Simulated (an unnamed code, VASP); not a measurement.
# Two plane-wave programs on HgTe

INCAR

```
SYSTEM = HgTe
PREC     = Accurate       ! precision mode
ENCUT    = 520            ! plane-wave cutoff, eV
EDIFF    = 1E-6           ! SCF threshold, eV
ISMEAR   = 0              ! smearing method
SIGMA    = 0.15           ! smearing width, eV
LREAL    = .FALSE.        ! projectors in reciprocal space
LASPH    = .TRUE.         ! aspherical terms in the spheres
NELM     = 80             ! most SCF steps
ALGO     = Normal         ! electronic algorithm
ISIF     = 2              ! what is computed and relaxed
LWAVE    = .FALSE.        ! write WAVECAR
LCHARG   = .FALSE.        ! write CHGCAR
GGA      = PS             ! functional
NBANDS   = 26             ! bands
```

The input KPOINTS:

```
regular mesh
0
G
  12 12 8
  0 0 0
```

File POSCAR:

```
HgTe
1.0
    2.9995453784     -3.0001352822      0.0000000000
    2.9995453784      3.0001352822      0.0000000000
    0.0000000000      0.0000000000      6.0086701413
Hg Te
2 2
Direct
    0.1914875319      0.8085124681      0.7500000000
    0.8085124681      0.1914875319      0.2500000000
    0.7066904380      0.2933095620      0.7500000000
    0.2933095620      0.7066904380      0.2500000000
```

Input for the unnamed code:

```yaml
crystal:
  lattice:
    - [2.9995453784, -3.0001352822, 0.0]
    - [2.9995453784, 3.0001352822, 0.0]
    - [0.0, 0.0, 6.0086701413]
  atoms:
    - { symbol: Hg, position: [0.1914875319, 0.8085124681, 0.75] }
    - { symbol: Hg, position: [0.8085124681, 0.1914875319, 0.25] }
    - { symbol: Te, position: [0.706690438, 0.293309562, 0.75] }
    - { symbol: Te, position: [0.293309562, 0.706690438, 0.25] }
basis:
  ecutwfc: 420
kpoints:
  mp_grid: { grid: [12, 12, 8] }
hamiltonian:
  xc: pbesol
scf:
  occupations: { method: gaussian, width: 0.15 }
output:
  forces: true
  stress: true
  eigenvalues: true
  write_density: true
  write_potential: true
  elf: true
  volumetric_format: npy
```

Change from the starting cell: mode 4 (27.1 1/cm) frozen in, largest displacement +0.350 Å.

Alike in both runs: task single point; functional PBEsol; k mesh 12 × 12 × 8; occupations gaussian, width 0.15 eV; no spin polarisation.

|  | VASP | unnamed code |
| --- | --- | --- |
| version | VASP 6.6.1 | unnamed code |
| potentials or method | VASP PAW PBE potentials, release 64 (Hg, Te) | scalar-relativistic, plane waves, PAW |
| plane-wave cutoff (eV) | 520 | 420 |
| valence electrons in the cell | 36 | 72 |

|  | VASP | unnamed code | unnamed code less VASP |
| --- | --- | --- | --- |
| gap on the k mesh at the Fermi level (eV) | none | none | - |
| pressure (GPa) | 0.1 | -0.1 | -0.20 |
| traceless stress, the component that is largest in VASP (GPa) | 0.96 | 0.93 | -0.030 |
| rms of the force components (eV/Å) | 0.088 | 0.089 | +0.0007 |

VASP's potentials were made for PBE, not for PBEsol. Atom by atom the forces differ by 0.006 eV/Å (rms over components). A gap of «none» marks a metal or a gap that the smearing closes. VASP's potentials hold 36 valence electrons a cell and the unnamed code's 72, so a difference there can come from the potentials and not from the codes.

Spin-orbit coupling is off throughout.

Run times:

- unnamed code: 15 s of wall time on 2 threads of an Intel Xeon 6975P-C (Granite Rapids), started by `dft run input.yaml --threads 2 --pin off --max-ram 5120MiB --backend cpu --events-out ev --progress --plain --runs-dir out`.

Each time is that of a single run on a shared host, so it is rough. A run may also have computed things that aren't shown. The unnamed code was a development build. These times show the scale of the cost.
